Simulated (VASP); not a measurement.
# Ta (Fm-3m) in VASP: single point with PBEsol

Aim: the single point of Ta with PBEsol.

Program: VASP 6.6.1. These are calculated values, not measurements. Logs are shortened: lines on timing, memory, paths and dates and some standing lists are left out, and cuts for length are marked.

### 1 The cell of the first run

The structure is cubic, space group Fm-3m (No. 225). Conventional cell: a = 4.176 Å, b = 4.176 Å, c = 4.176 Å, α = 90.00°, β = 90.00°, γ = 90.00°. Within 3.9 Å of Ta (site symmetry m-3m) lie 12 Ta at 2.95 Å.

This isn't the form of Ta at room conditions, which is bcc.

### 2 Single point, PBEsol

Input file INCAR:

```
PREC = Accurate ; ENCUT = 500
EDIFF = 1E-6 ; ISMEAR = 0
SIGMA = 0.1 ; LREAL = False
LASPH = True ; NELM = 120
ALGO = Normal ; ISIF = 2
LWAVE = False ; LCHARG = False
GGA = PS ; NBANDS = 12
GGA_COMPAT = False
```

Input file KPOINTS:

```
regular mesh
0
Gamma
  18 18 18
```

Input file POSCAR:

```
Ta
1.0
    0.0000000000      2.0877944925      2.0877944925
    2.0877944925      0.0000000000      2.0877944925
    2.0877944925      2.0877944925      0.0000000000
Ta
1
Direct
    0.0000000000      0.0000000000      0.0000000000
```

Potentials or basis: VASP PAW PBE potentials, release 64 (Ta_pv).

Launch:

```sh
$ cat potpaw_PBE.64/Ta_pv/POTCAR > POTCAR
$ mpirun -np 1 vasp_std > vasp.out
```

OUTCAR:

```text
PREC = Accurate
   ENCUT = 500
   EDIFF = 1E-6
   ISMEAR = 0
   LREAL = False
   LASPH = True
   NELM = 120
   ISIF = 2
   GGA = PS

 ion  position               nearest neighbor table
   1  0.000  0.000  0.000-

  LATTYP: Found a face centered cubic cell.
 ALAT       =     4.1755889850

  Lattice vectors:

 A1 = (   0.0000000000,   2.0877944925,   2.0877944925)
 A2 = (   2.0877944925,   0.0000000000,   2.0877944925)
 A3 = (   2.0877944925,   2.0877944925,   0.0000000000)

Analysis of symmetry for initial positions (statically):
=====================================================================
 Subroutine PRICEL returns:
 Original cell was already a primitive cell.

 Routine SETGRP: Setting up the symmetry group for a
 face centered cubic supercell.

 Subroutine GETGRP returns: Found 48 space group operations
 (whereof 48 operations were pure point group operations)
 out of a pool of 48 trial point group operations.

The static configuration has the point symmetry O_h .

Analysis of symmetry for dynamics (positions and initial velocities):
=====================================================================
 Subroutine PRICEL returns:
 Original cell was already a primitive cell.

 Routine SETGRP: Setting up the symmetry group for a
 face centered cubic supercell.

 Subroutine GETGRP returns: Found 48 space group operations
 (whereof 48 operations were pure point group operations)
 out of a pool of 48 trial point group operations.

The dynamic configuration has the point symmetry O_h .

 Subroutine INISYM returns: Found 48 space group operations
 (whereof 48 operations are pure point group operations),
 and found     1 'primitive' translations

----------------------------------------------------------------------------------------

                                     Primitive cell

  volume of cell :      18.2009

  direct lattice vectors                    reciprocal lattice vectors
     0.000000000  2.087794493  2.087794493    -0.239487173  0.239487173  0.239487173
     2.087794493  0.000000000  2.087794493     0.239487173 -0.239487173  0.239487173
     2.087794493  2.087794493  0.000000000     0.239487173  0.239487173 -0.239487173

  length of vectors
     2.952587287  2.952587287  2.952587287     0.414803951  0.414803951  0.414803951

  position of ions in fractional coordinates (direct lattice)
     0.000000000  0.000000000  0.000000000

  ion indices of the primitive-cell ions
   primitive index   ion index
                 1           1

----------------------------------------------------------------------------------------

 KPOINTS: regular mesh

Automatic generation of k-mesh.
 Grid dimensions read from file:
 generate k-points for:   18   18   18

 Generating k-lattice:

  Cartesian coordinates                     Fractional coordinates (reciprocal lattice)
    -0.013304843  0.013304843  0.013304843     0.055555556  0.000000000  0.000000000
     0.013304843 -0.013304843  0.013304843     0.000000000  0.055555556  0.000000000
     0.013304843  0.013304843 -0.013304843     0.000000000  0.000000000  0.055555556

  Length of vectors
     0.023044664  0.023044664  0.023044664

  Shift w.r.t. Gamma in fractional coordinates (k-lattice)
     0.000000000  0.000000000  0.000000000

 Subroutine IBZKPT returns following result:
 ===========================================

 Found    195 irreducible k-points:

 Following reciprocal coordinates:
            Coordinates               Weight
  0.000000  0.000000  0.000000      1.000000
  0.055556  0.000000  0.000000      8.000000
  0.111111  0.000000  0.000000      8.000000
  0.166667  0.000000  0.000000      8.000000
  0.222222  0.000000  0.000000      8.000000
  0.277778  0.000000  0.000000      8.000000
[... 16 lines left out ...]
 -0.277778  0.055556  0.000000     24.000000
 -0.222222  0.055556  0.000000     24.000000
 [... further k-points ...]
   k-points           NKPTS =    195   k-points in BZ     NKDIM =    195   number of bands    NBANDS=     12
   number of dos      NEDOS =    301   number of ions     NIONS =      1
   total plane-waves  NPLWV =  13824
   dimension x,y,z NGX =    24 NGY =   24 NGZ =   24
   dimension x,y,z NGXF=    48 NGYF=   48 NGZF=   48
   ions per type =               1
   NGX,Y,Z   is equivalent  to a cutoff of  13.51, 13.51, 13.51 a.u.
   NGXF,Y,Z  is equivalent  to a cutoff of  27.03, 27.03, 27.03 a.u.
 SYSTEM =  unknown system
   PREC   = accura    normal or accurate (medium, high low for compatibility)
   ISTART =      0    job   : 0-new  1-cont  2-samecut
   ICHARG =      2    charge: 1-file 2-atom 10-const
   ISPIN  =      1    spin polarized calculation?
   LNONCOLLINEAR =      F non collinear calculations
   LSORBIT =      F    spin-orbit coupling
   LASPH  =      T    aspherical Exc in radial PAW
   ENCUT  =  500.0 eV  36.75 Ry    6.06 a.u.   5.38  5.38  5.38*2*pi/ulx,y,z
   NELM   =    120;   NELMIN=  2; NELMDL= -5     # of ELM steps
   EDIFF  = 0.1E-05   stopping-criterion for ELM
   LREAL  =      F    real-space projection
   EDIFFG = 0.1E-04   stopping-criterion for IOM
   NSW    =      0    number of steps for IOM
   IBRION =     -1    ionic relax: 0-MD 1-quasi-New 2-CG
   NFREE  =      0    steps in history (QN), initial steepest desc. (CG)
   ISIF   =      2    stress and relaxation
   ISYM   =      2    0-nonsym 1-usesym 2-fastsym
   POTIM  = 0.5000    time-step for ionic-motion
   TEBEG  =    0.0;   TEEND  =   0.0 temperature during run
   PSTRESS=    0.0 pullay stress
   NELECT =      11.0000    total number of electrons
   NUPDOWN=      -1.0000    fix difference up-down
   EMIN   =  10.00;   EMAX   =-10.00  energy-range for DOS
   EFERMI =   0.00;   METHOD = LEGACY
   ISMEAR =     0;   SIGMA  =   0.10  broadening in eV -4-tet -1-fermi 0-gaus
   EFERMI_NEDOS =   21; number of points for ismear=-14 and -15
   IALGO  =     38    algorithm
   IMIX   =      4    mixing-type and parameters
     AMIX     =   0.40;   BMIX     =  1.00
     AMIX_MAG =   1.60;   BMIX_MAG =  1.00
  volume/ion in A,a.u.               =      18.20       122.83
  Fermi-wavevector in a.u.,A,eV,Ry     =   1.384123  2.615613 26.065989  1.915796
  Thomas-Fermi vector in A             =   2.508657
   LORBIT       =      0    0 simple, 1 ext, 2 COOP (PROOUT), +10 PAW based schemes
   GGA     = PS    functional components
   LHFCALC =     F    Hartree Fock is set to
   AEXX    =    0.0000 exact exchange contribution
   IVDW    =     0    specifies the selected vdW correction
   LEPSILON=     F    determine dielectric tensor
   LRPA    =     F    only Hartree local field effects (RPA)
 non-spin polarized calculation
 Gauss-broadening in eV      SIGMA  =   0.10
  energy-cutoff  :      500.00
  volume of cell :       18.20
 maximum number of plane-waves:       483
 NGX is ok and might be reduce to    24

 number of electron      11.0000001 magnetization

 Free energy of the ion-electron system (eV)
  ---------------------------------------------------
  ext. energy  EPLUGINS =         0.00000000
  ---------------------------------------------------
  free energy    TOTEN  =       -12.28833383 eV

  energy without entropy =      -12.28138319  energy(sigma->0) =      -12.28485851

 E-fermi :   5.6225     XC(G=0): -12.6775

 val. band max:        5.6137587303   @ k =  -0.3889   0.1667   0.0000
 cond. band min:       5.6288985741   @ k =  -0.3889   0.3889   0.1111
 fundamental gap:      0.0151398437
 Fermi energy:         5.6224617034

 k-point     1 :       0.0000    0.0000    0.0000
  band No.  band energies     occupation
      1     -27.8464      2.00000
      2     -27.8464      2.00000
      3     -27.8464      2.00000
      4      -2.6538      2.00000
      5       6.0419      0.00000
      6       6.0419      0.00000
      7       6.0419      0.00000
      8       9.1599      0.00000
      9       9.1599      0.00000
     10      18.2230      0.00000
     11      19.8209      0.00000
     12      23.1852      0.00000

 k-point     2 :       0.0556    0.0000    0.0000
  band No.  band energies     occupation
      1     -27.8834      2.00000
      2     -27.8511      2.00000
      3     -27.8511      2.00000
      4      -2.5243      2.00000
      5       5.9287      0.00001
      6       6.1040      0.00000
      7       6.1040      0.00000
      8       9.0969      0.00000
      9       9.0969      0.00000
     10      18.4962      0.00000
     11      19.8205      0.00000
     12      22.5154      0.00000

 k-point     3 :       0.1111    0.0000    0.0000
  band No.  band energies     occupation
      1     -27.9889      2.00000
      2     -27.8643      2.00000
      3     -27.8643      2.00000
      4      -2.1491      2.00000
      5       5.6357      0.85183
      6       6.2660      0.00000
      7       6.2660      0.00000
      8       8.9540      0.00000
      9       8.9540      0.00000
     10      19.2208      0.00000
     11      19.8187      0.00000
     12      21.3582      0.00000
[... 286 lines left out ...]
 k-point    23 :      -0.2778    0.0556    0.0000
  band No.  band energies     occupation
      1     -28.5942      2.00000
      2     -27.9833      2.00000
      3     -27.9326      2.00000
      4       0.1552      2.00000
      5       4.8216      2.00000
      6       6.2181      0.00000
      7       6.4005      0.00000
      8       9.1969      0.00000
      9      10.2621      0.00000
     10      17.8403      0.00000
     11      19.8206      0.00000
     12      21.9170      0.00000

 k-point    24 :      -0.2222    0.0556    0.0000
  band No.  band energies     occupation
      1     -28.4063      2.00000
      2     -27.9563      2.00000
      3     -27.9059      2.00000
      4      -0.5192      2.00000
      5       4.8286      2.00000
      6       6.4140      0.00000
      7       6.5812      0.00000
      8       8.6366      0.00000
      9       9.6639      0.00000
     10      18.6735      0.00000
     11      19.8246      0.00000
     12      22.2336      0.00000

 [... further k-points ...]

------------------------ aborting loop because EDIFF is reached ----------------------------------------

  FORCE on cell =-STRESS in cart. coord.  units (eV):
  Direction    XX          YY          ZZ          XY          YZ          ZX
  --------------------------------------------------------------------------------------
  -------------------------------------------------------------------------------------
  Total        0.0127198      0.0127198      0.0127198      0.0000000     -0.0000000      0.0000000
  in kB        1.1196865      1.1196865      1.1196865      0.0000000     -0.0000000      0.0000000
  external PRESSURE =       1.1196865 kB  Pullay stress =       0.0000000 kB

 VOLUME and BASIS-vectors are now :
 -----------------------------------------------------------------------------
  energy-cutoff  :      500.00
  volume of cell :       18.20
      direct lattice vectors                 reciprocal lattice vectors
     0.000000000  2.087794493  2.087794493    -0.239487173  0.239487173  0.239487173
     2.087794493  0.000000000  2.087794493     0.239487173 -0.239487173  0.239487173
     2.087794493  2.087794493  0.000000000     0.239487173  0.239487173 -0.239487173

 POSITION                                       TOTAL-FORCE (eV/Angst)
 -----------------------------------------------------------------------------------
      0.00000      0.00000      0.00000        -0.000000      0.000000      0.000000
 -----------------------------------------------------------------------------------
    total drift:                               -0.000000      0.000000     -0.000000

  FREE ENERGIE OF THE ION-ELECTRON SYSTEM (eV)
  ---------------------------------------------------
  free  energy   TOTEN  =       -12.2883338262 eV

  energy  without entropy=      -12.2813831871  energy(sigma->0) =      -12.28485851
```

It took 29 s on 1 thread of Intel Xeon (Emerald Rapids), shared host; peak memory 0.17 GiB.

What came out:

| Quantity | Value |
| --- | --- |
| Free energy | -12.2883 eV |
| Pressure | 0.1 GPa |
| Band gap on the k mesh | zero (an odd number of electrons rules out a gap without spin polarisation) |

Caveat: the PAW data sets were made with another functional, which shifts forces and pressure a little; spin-orbit coupling is left out, which moves the levels of the heavy elements.
